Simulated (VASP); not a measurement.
Runs of VASP 6.6.1 on C. The structure is that of space group Fmmm (No. 69), or close to it. The cells are those of the table. 

```tsv
cell	gap on the mesh (eV)	pressure (GPa)	largest force (eV/Å)
a = 2.469, b = 2.469, c = 8.707 Å, angles 90.0, 90.0, 115.4°, 4 atoms	-	-10.9	0.79
a = 2.584, b = 2.584, c = 8.707 Å, angles 90.0, 90.0, 124.4°, 4 atoms	-	(c)	0.35
a = 2.409, b = 2.409, c = 8.707 Å, angles 90.0, 90.0, 120.0°, 4 atoms	none	17.0	-
a = 2.582, b = 2.582, c = 8.707 Å, angles 90.0, 90.0, 120.0°, 4 atoms	none	-23.5	-
a = 2.351, b = 2.351, c = 8.707 Å, angles 90.0, 90.0, 120.0°, 4 atoms	none	(b)	-
a = 2.524, b = 2.524, c = 8.707 Å, angles 90.0, 90.0, 120.0°, 4 atoms	none	(a)	-
a = 2.639, b = 2.639, c = 8.707 Å, angles 90.0, 90.0, 120.0°, 4 atoms	none	-31.6	-
a = 2.496, b = 2.496, c = 8.707 Å, angles 90.0, 90.0, 117.7°, 4 atoms	-	-12.5	0.30
a = 2.294, b = 2.294, c = 8.707 Å, angles 90.0, 90.0, 120.0°, 4 atoms	none	63.3	-
a = 2.481, b = 2.481, c = 8.707 Å, angles 90.0, 90.0, 118.8°, 4 atoms	-	-6.5	0.18
```

Alike in all rows: task single point; level PBE; potentials or basis VASP PAW PBE potentials, release 64 (C); no spin polarisation; k mesh 18 × 18 × 6; cutoff (eV) 520; smearing gaussian 0.15 eV.

Q: Fill in the values left out.

A: (a) -12.9; (b) 37.7; (c) -11.1.

Caveats: this functional lacks dispersion, which binds layers or chains, so the pressure and a relaxed spacing across them are unreliable; the stress differs along the axes, from -44 to 12 GPa (at least some runs); the stress differs along the axes, from -45 to 12 GPa (at least some runs); the stress differs along the axes, from -0 to 25 GPa (at least some runs); the stress differs along the axes, from -35 to -0 GPa (at least some runs); the stress differs along the axes, from -0 to 57 GPa (at least some runs); the stress differs along the axes, from -19 to -0 GPa (at least some runs).

A gap of «none» marks levels without a gap at the run's occupations.

Timing: 10 timed runs behind this (PBE single point; inputs of 4 atoms) took 86 s to 11 min of wall time each (median 4.3 min), on one MPI rank of Intel Xeon 6975P-C (Granite Rapids) or virtual AMD Turin. Launch command: `mpirun -np 1 vasp_std > vasp.out`. The hosts were shared, so the times are rough.
